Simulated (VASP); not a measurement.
# TiCo (Pm-3m) in VASP: notebook

The runs below take TiCo through single point, with PBEsol.

Everything below comes from runs of VASP 6.6.1. Logs are shortened: lines on timing, memory, paths and dates and some standing lists are left out, and cuts for length are marked.

## 1. The cell of the first run

Symmetry: Pm-3m, No. 221, cubic system. The conventional cell has a = 2.820 Å, b = 2.820 Å, c = 2.820 Å, α = 90.00°, β = 90.00°, γ = 90.00°. Within 3.2 Å of Co (site symmetry m-3m) lie 8 Ti at 2.44 Å and 6 Co at 2.82 Å. Ti (site symmetry m-3m) has 8 Co at 2.44 Å and 6 Ti at 2.82 Å within 3.2 Å.

## 2. Single point, PBEsol, collinear spin, ferromagnetic start

The input, INCAR:

```
SYSTEM = TiCo
PREC = Accurate ; ENCUT = 520
EDIFF = 1E-7 ; ISMEAR = -1
SIGMA = 0.05 ; LREAL = .FALSE.
LASPH = .TRUE. ; NELM = 150
ALGO = Normal ; ISIF = 2
LWAVE = .FALSE. ; LCHARG = .TRUE.
ISPIN = 2 ; MAGMOM = 2 1
LORBIT = 11 ; LMAXMIX = 4
GGA = PS ; LELF = .TRUE.
LVHAR = .TRUE. ; NBANDS = 22
```

The input, KPOINTS:

```
Automatic mesh
0
G
  9 9 9
  0 0 0
```

The input, POSCAR:

```
TiCo
1.0
    2.8201074190      0.0000000000      0.0000000000
    0.0000000000      2.8201074190      0.0000000000
    0.0000000000      0.0000000000      2.8201074190
Co Ti
1 1
Direct
    0.5000000000      0.5000000000      0.5000000000
    0.0000000000      0.0000000000      0.0000000000
```

Potentials or basis: VASP PAW PBE potentials, release 64 (Co, Ti_sv).

The run is started by

```sh
$ cat potpaw_PBE.64/Co/POTCAR potpaw_PBE.64/Ti_sv/POTCAR > POTCAR
$ mpirun -np 1 vasp_std > vasp.out
```

OUTCAR:

```text
SYSTEM = TiCo
   PREC = Accurate
   ENCUT = 520
   EDIFF = 1E-7
   ISMEAR = -1
   LREAL = .FALSE.
   LASPH = .TRUE.
   NELM = 150
   ISIF = 2
   ISPIN = 2
   LORBIT = 11
   GGA = PS

 ion  position               nearest neighbor table
   1  0.500  0.500  0.500-   2 2.44   2 2.44   2 2.44   2 2.44   2 2.44   2 2.44   2 2.44   2 2.44

   2  0.000  0.000  0.000-   1 2.44   1 2.44   1 2.44   1 2.44   1 2.44   1 2.44   1 2.44   1 2.44

  LATTYP: Found a simple cubic cell.
 ALAT       =     2.8201074190

  Lattice vectors:

 A1 = (   2.8201074190,   0.0000000000,   0.0000000000)
 A2 = (   0.0000000000,   2.8201074190,   0.0000000000)
 A3 = (   0.0000000000,   0.0000000000,   2.8201074190)

Analysis of symmetry for initial positions (statically):
=====================================================================
 Subroutine PRICEL returns:
 Original cell was already a primitive cell.

 Routine SETGRP: Setting up the symmetry group for a
 simple cubic supercell.

 Subroutine GETGRP returns: Found 48 space group operations
 (whereof 48 operations were pure point group operations)
 out of a pool of 48 trial point group operations.

The static configuration has the point symmetry O_h .

Analysis of symmetry for dynamics (positions and initial velocities):
=====================================================================
 Subroutine PRICEL returns:
 Original cell was already a primitive cell.

 Routine SETGRP: Setting up the symmetry group for a
 simple cubic supercell.

 Subroutine GETGRP returns: Found 48 space group operations
 (whereof 48 operations were pure point group operations)
 out of a pool of 48 trial point group operations.

The dynamic configuration has the point symmetry O_h .

Analysis of structural, dynamic, and magnetic symmetry:
=====================================================================
 Subroutine PRICEL returns:
 Original cell was already a primitive cell.

 Routine SETGRP: Setting up the symmetry group for a
 simple cubic supercell.

 Subroutine GETGRP returns: Found 48 space group operations
 (whereof 48 operations were pure point group operations)
 out of a pool of 48 trial point group operations.

The overall configuration has the point symmetry O_h .

 Subroutine INISYM returns: Found 48 space group operations
 (whereof 48 operations are pure point group operations),
 and found     1 'primitive' translations

----------------------------------------------------------------------------------------

                                     Primitive cell

  volume of cell :      22.4283

  direct lattice vectors                    reciprocal lattice vectors
     2.820107419  0.000000000  0.000000000     0.354596422  0.000000000  0.000000000
     0.000000000  2.820107419  0.000000000     0.000000000  0.354596422  0.000000000
     0.000000000  0.000000000  2.820107419     0.000000000  0.000000000  0.354596422

  length of vectors
     2.820107419  2.820107419  2.820107419     0.354596422  0.354596422  0.354596422

  position of ions in fractional coordinates (direct lattice)
     0.500000000  0.500000000  0.500000000
     0.000000000  0.000000000  0.000000000

  ion indices of the primitive-cell ions
   primitive index   ion index
                 1           1
                 2           2

----------------------------------------------------------------------------------------

 KPOINTS: Automatic mesh

Automatic generation of k-mesh.
 Grid dimensions read from file:
 generate k-points for:    9    9    9

 Generating k-lattice:

  Cartesian coordinates                     Fractional coordinates (reciprocal lattice)
     0.039399602  0.000000000  0.000000000     0.111111111  0.000000000  0.000000000
     0.000000000  0.039399602  0.000000000     0.000000000  0.111111111  0.000000000
     0.000000000  0.000000000  0.039399602     0.000000000  0.000000000  0.111111111

  Length of vectors
     0.039399602  0.039399602  0.039399602

  Shift w.r.t. Gamma in fractional coordinates (k-lattice)
     0.000000000  0.000000000  0.000000000

 Subroutine IBZKPT returns following result:
 ===========================================

 Found     35 irreducible k-points:

 Following reciprocal coordinates:
            Coordinates               Weight
  0.000000  0.000000  0.000000      1.000000
  0.111111  0.000000  0.000000      6.000000
  0.222222  0.000000  0.000000      6.000000
  0.333333  0.000000  0.000000      6.000000
  0.444444  0.000000  0.000000      6.000000
  0.111111  0.111111  0.000000     12.000000
[... 16 lines left out ...]
  0.333333  0.333333  0.111111     24.000000
  0.444444  0.333333  0.111111     48.000000
 [... further k-points ...]
   k-points           NKPTS =     35   k-points in BZ     NKDIM =     35   number of bands    NBANDS=     22
   number of dos      NEDOS =    301   number of ions     NIONS =      2
   total plane-waves  NPLWV =  13824
   dimension x,y,z NGX =    24 NGY =   24 NGZ =   24
   dimension x,y,z NGXF=    48 NGYF=   48 NGZF=   48
   ions per type =               1   1
   NGX,Y,Z   is equivalent  to a cutoff of  14.15, 14.15, 14.15 a.u.
   NGXF,Y,Z  is equivalent  to a cutoff of  28.30, 28.30, 28.30 a.u.
 SYSTEM =  TiCo
   PREC   = accura    normal or accurate (medium, high low for compatibility)
   ISTART =      0    job   : 0-new  1-cont  2-samecut
   ICHARG =      2    charge: 1-file 2-atom 10-const
   ISPIN  =      2    spin polarized calculation?
   LNONCOLLINEAR =      F non collinear calculations
   LSORBIT =      F    spin-orbit coupling
   LASPH  =      T    aspherical Exc in radial PAW
   ENCUT  =  520.0 eV  38.22 Ry    6.18 a.u.   5.24  5.24  5.24*2*pi/ulx,y,z
   NELM   =    150;   NELMIN=  2; NELMDL= -5     # of ELM steps
   EDIFF  = 0.1E-06   stopping-criterion for ELM
   LREAL  =      F    real-space projection
   EDIFFG = 0.1E-05   stopping-criterion for IOM
   NSW    =      0    number of steps for IOM
   IBRION =     -1    ionic relax: 0-MD 1-quasi-New 2-CG
   NFREE  =      0    steps in history (QN), initial steepest desc. (CG)
   ISIF   =      2    stress and relaxation
   ISYM   =      2    0-nonsym 1-usesym 2-fastsym
   POTIM  = 0.5000    time-step for ionic-motion
   TEBEG  =    0.0;   TEEND  =   0.0 temperature during run
   PSTRESS=    0.0 pullay stress
   NELECT =      21.0000    total number of electrons
   NUPDOWN=      -1.0000    fix difference up-down
   EMIN   =  10.00;   EMAX   =-10.00  energy-range for DOS
   EFERMI =   0.00;   METHOD = LEGACY
   ISMEAR =    -1;   SIGMA  =   0.05  broadening in eV -4-tet -1-fermi 0-gaus
   EFERMI_NEDOS =   21; number of points for ismear=-14 and -15
   IALGO  =     38    algorithm
   IMIX   =      4    mixing-type and parameters
     AMIX     =   0.40;   BMIX     =  1.00
     AMIX_MAG =   1.60;   BMIX_MAG =  1.00
  volume/ion in A,a.u.               =      11.21        75.68
  Fermi-wavevector in a.u.,A,eV,Ry     =   1.601581  3.026549 34.899789  2.565062
  Thomas-Fermi vector in A             =   2.698537
   LORBIT       =     11    0 simple, 1 ext, 2 COOP (PROOUT), +10 PAW based schemes
   GGA     = PS    functional components
   LHFCALC =     F    Hartree Fock is set to
   AEXX    =    0.0000 exact exchange contribution
   IVDW    =     0    specifies the selected vdW correction
   LEPSILON=     F    determine dielectric tensor
   LRPA    =     F    only Hartree local field effects (RPA)
 spin polarized calculation
  energy-cutoff  :      520.00
  volume of cell :       22.43
 maximum number of plane-waves:       619
 NGX is ok and might be reduce to    24

 number of electron      20.9999992 magnetization       0.4351638

 Free energy of the ion-electron system (eV)
  ---------------------------------------------------
  ext. energy  EPLUGINS =         0.00000000
  ---------------------------------------------------
  free energy    TOTEN  =       -16.68294741 eV

  energy without entropy =      -16.66883339  energy(sigma->0) =      -16.67589040

 E-fermi :  12.1779     XC(G=0): -13.6855

 val. band max:       12.1657412189   @ k =   0.3333   0.3333   0.3333
 cond. band min:      12.1979954343   @ k =   0.3333   0.1111   0.1111
 fundamental gap:      0.0322542154
 Fermi energy:        12.1779453068

 spin component 1

 k-point     1 :       0.0000    0.0000    0.0000
  band No.  band energies     occupation
      1     -44.5258      1.00000
      2     -20.6451      1.00000
      3     -20.6451      1.00000
      4     -20.6451      1.00000
      5       3.7686      1.00000
      6       7.2186      1.00000
[... 14 lines left out ...]
     21      34.4325      0.00000
     22      34.4325      0.00000
[... 552 lines left out ...]
  band No.  band energies     occupation
      1     -44.4092      1.00000
      2     -21.1002      1.00000
      3     -20.9740      1.00000
      4     -20.6282      1.00000
      5       7.2603      1.00000
      6       7.9486      1.00000
[... 14 lines left out ...]
     21      30.8465      0.00000
     22      34.5753      0.00000

 [... further k-points ...]

 spin component 2

 k-point     1 :       0.0000    0.0000    0.0000
  band No.  band energies     occupation
      1     -44.5045      1.00000
      2     -20.6238      1.00000
      3     -20.6238      1.00000
      4     -20.6238      1.00000
      5       3.8017      1.00000
      6       7.4942      1.00000
[... 14 lines left out ...]
     21      34.4262      0.00000
     22      34.4262      0.00000
[... 552 lines left out ...]
  band No.  band energies     occupation
      1     -44.3876      1.00000
      2     -21.0804      1.00000
      3     -20.9538      1.00000
      4     -20.6071      1.00000
      5       7.4317      1.00000
      6       8.0988      1.00000
[... 14 lines left out ...]
     21      30.9053      0.00000
     22      34.6112      0.00000

 [... further k-points ...]

------------------------ aborting loop because EDIFF is reached ----------------------------------------

  FORCE on cell =-STRESS in cart. coord.  units (eV):
  Direction    XX          YY          ZZ          XY          YZ          ZX
  --------------------------------------------------------------------------------------
  -------------------------------------------------------------------------------------
  Total        4.0704207      4.0704207      4.0704207      0.0000000      0.0000000     -0.0000000
  in kB      290.7722278    290.7722278    290.7722278      0.0000000      0.0000000     -0.0000000
  external PRESSURE =     290.7722278 kB  Pullay stress =       0.0000000 kB

 VOLUME and BASIS-vectors are now :
 -----------------------------------------------------------------------------
  energy-cutoff  :      520.00
  volume of cell :       22.43
      direct lattice vectors                 reciprocal lattice vectors
     2.820107419  0.000000000  0.000000000     0.354596422  0.000000000  0.000000000
     0.000000000  2.820107419  0.000000000     0.000000000  0.354596422  0.000000000
     0.000000000  0.000000000  2.820107419     0.000000000  0.000000000  0.354596422

 POSITION                                       TOTAL-FORCE (eV/Angst)
 -----------------------------------------------------------------------------------
      1.41005      1.41005      1.41005         0.000000      0.000000      0.000000
      0.00000      0.00000      0.00000         0.000000      0.000000      0.000000
 -----------------------------------------------------------------------------------
    total drift:                                0.000000      0.000000     -0.000000

  FREE ENERGIE OF THE ION-ELECTRON SYSTEM (eV)
  ---------------------------------------------------
  free  energy   TOTEN  =       -16.6829474098 eV

  energy  without entropy=      -16.6688333867  energy(sigma->0) =      -16.67589040

 total charge

# of ion       s       p       d       tot
------------------------------------------
    1        0.598   0.564   7.457   8.619
    2        2.294   6.246   2.042  10.582
--------------------------------------------------
tot          2.892   6.809   9.500  19.201

 magnetization (x)

# of ion       s       p       d       tot
------------------------------------------
    1        0.021   0.000   0.403   0.424
    2       -0.000  -0.004   0.021   0.016
--------------------------------------------------
tot          0.021  -0.004   0.424   0.441
```

Run time: 55 s. Hardware: 1 thread of Intel Xeon Platinum 8259CL at 2.50GHz (Skylake/Cascade Lake), shared host; peak memory 0.16 GiB.

Results:

```
Free energy                                           : -16.6829 eV
Pressure                                              : 29.1 GPa
Net moment                                            : 0.44 μB per cell
Site moments                                          : Co +0.42; Ti +0.02 μB
Valence electrons inside the program's atomic spheres : Co 8.62; Ti 10.58
```

Caveat: the cell stands under pressure; the PAW data sets were made with another functional, which shifts forces and pressure a little.

## 3. Single point, PBEsol, collinear spin, ferromagnetic start

This run uses another cell than the first one, of 11.61 Å³/atom.

The input, INCAR:

```
SYSTEM = TiCo
ALGO = Normal ; EDIFF = 1E-7
ENCUT = 520 ; GGA = PS
ISIF = 2 ; ISMEAR = -1
ISPIN = 2 ; LASPH = .TRUE.
LCHARG = .TRUE. ; LELF = .TRUE.
LMAXMIX = 4 ; LORBIT = 11
LREAL = .FALSE. ; LVHAR = .TRUE.
LWAVE = .FALSE. ; MAGMOM = 2 1
NBANDS = 22 ; NELM = 150
PREC = Accurate ; SIGMA = 0.05
```

The input, KPOINTS:

```
k-points
0
G
  9 9 9
  0 0 0
```

The input, POSCAR:

```
TiCo
1.0
    2.8529406433      0.0000000000      0.0000000000
    0.0000000000      2.8529406433      0.0000000000
    0.0000000000      0.0000000000      2.8529406433
Co Ti
1 1
Direct
    0.5000000000      0.5000000000      0.5000000000
    0.0000000000      0.0000000000      0.0000000000
```

Potentials or basis: VASP PAW PBE potentials, release 64 (Co, Ti_sv).

The run is started by

```sh
$ cat potpaw_PBE.64/Co/POTCAR potpaw_PBE.64/Ti_sv/POTCAR > POTCAR
$ mpirun -np 1 vasp_std > vasp.out
```

OUTCAR:

```text
SYSTEM = TiCo
   EDIFF = 1E-7
   ENCUT = 520
   GGA = PS
   ISIF = 2
   ISMEAR = -1
   ISPIN = 2
   LASPH = .TRUE.
   LORBIT = 11
   LREAL = .FALSE.
   NELM = 150
   PREC = Accurate

 ion  position               nearest neighbor table
   1  0.500  0.500  0.500-   2 2.47   2 2.47   2 2.47   2 2.47   2 2.47   2 2.47   2 2.47   2 2.47

   2  0.000  0.000  0.000-   1 2.47   1 2.47   1 2.47   1 2.47   1 2.47   1 2.47   1 2.47   1 2.47

  LATTYP: Found a simple cubic cell.
 ALAT       =     2.8529406433

  Lattice vectors:

 A1 = (   2.8529406433,   0.0000000000,   0.0000000000)
 A2 = (   0.0000000000,   2.8529406433,   0.0000000000)
 A3 = (   0.0000000000,   0.0000000000,   2.8529406433)

Analysis of symmetry for initial positions (statically):
=====================================================================
 Subroutine PRICEL returns:
 Original cell was already a primitive cell.

 Routine SETGRP: Setting up the symmetry group for a
 simple cubic supercell.

 Subroutine GETGRP returns: Found 48 space group operations
 (whereof 48 operations were pure point group operations)
 out of a pool of 48 trial point group operations.

[... 1390 lines left out ...]

------------------------ aborting loop because EDIFF is reached ----------------------------------------

  FORCE on cell =-STRESS in cart. coord.  units (eV):
  Direction    XX          YY          ZZ          XY          YZ          ZX
  --------------------------------------------------------------------------------------
  -------------------------------------------------------------------------------------
  Total        2.7801454      2.7801454      2.7801454     -0.0000000      0.0000000      0.0000000
  in kB      191.8226506    191.8226506    191.8226506     -0.0000000      0.0000000      0.0000000
  external PRESSURE =     191.8226506 kB  Pullay stress =       0.0000000 kB

 VOLUME and BASIS-vectors are now :
 -----------------------------------------------------------------------------
  energy-cutoff  :      520.00
  volume of cell :       23.22
      direct lattice vectors                 reciprocal lattice vectors
     2.852940643  0.000000000  0.000000000     0.350515529  0.000000000  0.000000000
     0.000000000  2.852940643  0.000000000     0.000000000  0.350515529  0.000000000
     0.000000000  0.000000000  2.852940643     0.000000000  0.000000000  0.350515529

 POSITION                                       TOTAL-FORCE (eV/Angst)
 -----------------------------------------------------------------------------------
      1.42647      1.42647      1.42647         0.000000      0.000000      0.000000
      0.00000      0.00000      0.00000         0.000000      0.000000      0.000000
 -----------------------------------------------------------------------------------
    total drift:                                0.000000      0.000000     -0.000000

  FREE ENERGIE OF THE ION-ELECTRON SYSTEM (eV)
  ---------------------------------------------------
  free  energy   TOTEN  =       -16.8017841577 eV

  energy  without entropy=      -16.7873858864  energy(sigma->0) =      -16.79458502

 total charge

# of ion       s       p       d       tot
------------------------------------------
    1        0.582   0.539   7.427   8.547
    2        2.283   6.231   1.998  10.513
--------------------------------------------------
tot          2.865   6.770   9.424  19.060

 magnetization (x)

# of ion       s       p       d       tot
------------------------------------------
    1        0.022  -0.001   0.450   0.470
    2       -0.001  -0.005   0.011   0.005
--------------------------------------------------
tot          0.021  -0.007   0.461   0.475
```

Wall time 46 s (1 thread of Intel Xeon Platinum 8259CL at 2.50GHz (Skylake/Cascade Lake), shared host); peak memory 0.17 GiB.

Results:

- Free energy: -16.8018 eV
- Pressure: 19.2 GPa
- Net moment: 0.47 μB per cell
- Site moments: Co +0.47; Ti +0.01 μB
- Valence electrons inside the program's atomic spheres: Co 8.55; Ti 10.51

Levels at points of the mesh, in eV from the Fermi level:
Spin up:
```
           k point  band 7  band 8  band 9  band 10  band 11  band 12  band 13  band 14
(0.00, 0.00, 0.00)   -4.75   -1.93   -1.93    -1.93     0.72     0.72     3.19     3.19
```
Spin down:
```csv
k point,band 7,band 8,band 9,band 10,band 11,band 12,band 13,band 14
"(0.00, 0.00, 0.00)",-4.45,-1.64,-1.64,-1.64,1.00,1.00,3.26,3.26
```

Caveat: the cell stands under pressure; the PAW data sets were made with another functional, which shifts forces and pressure a little.
